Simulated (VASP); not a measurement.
A run of VASP 6.6.1 is set up as follows.

INCAR

```
PREC = Accurate
ENCUT = 520
EDIFF = 1E-7
ISMEAR = 0
SIGMA = 0.01
LREAL = F
LASPH = T
NELM = 80
ALGO = Normal
ISIF = 2
LWAVE = F
LCHARG = T
GGA = CA
LELF = T
LVHAR = T
NBANDS = 26
```

File KPOINTS:

```
regular mesh
0
Gamma
  6 6 6
```

Contents of POSCAR:

```
AgCl
1.0
    3.9166764516      0.0000000000      0.1936473103
    0.0000000000      3.9212458794      0.0000000000
   -0.2730091651      0.0000000000      5.5375287241
Ag Cl
2 2
Direct
    0.2500546113      0.2500000000      0.2500028373
    0.7499453887      0.7500000000      0.7499971627
    0.7500376354      0.7500000000      0.2499967117
    0.2499623646      0.2500000000      0.7500032883
```

Potentials or basis: VASP PAW LDA potentials, release 64 (Ag, Cl).

Launch:

```sh
$ cat potpaw_LDA.64/Ag/POTCAR potpaw_LDA.64/Cl/POTCAR > POTCAR
$ mpirun -np 1 vasp_std > vasp.out
```

(1) Predict the pressure.

(2) Estimate the band gap on the k mesh.

Answers

(1) -5.6 GPa.

(2) 0.64 eV.

Caveat: the cell stands under tension; semilocal functionals underestimate gaps, and a narrow one can read as zero.

The LDA single point behind this (4 atoms in its input) took 74 s (wall time) on one MPI rank of Intel Xeon 6975P-C (Granite Rapids). The host was shared, so the time is rough.
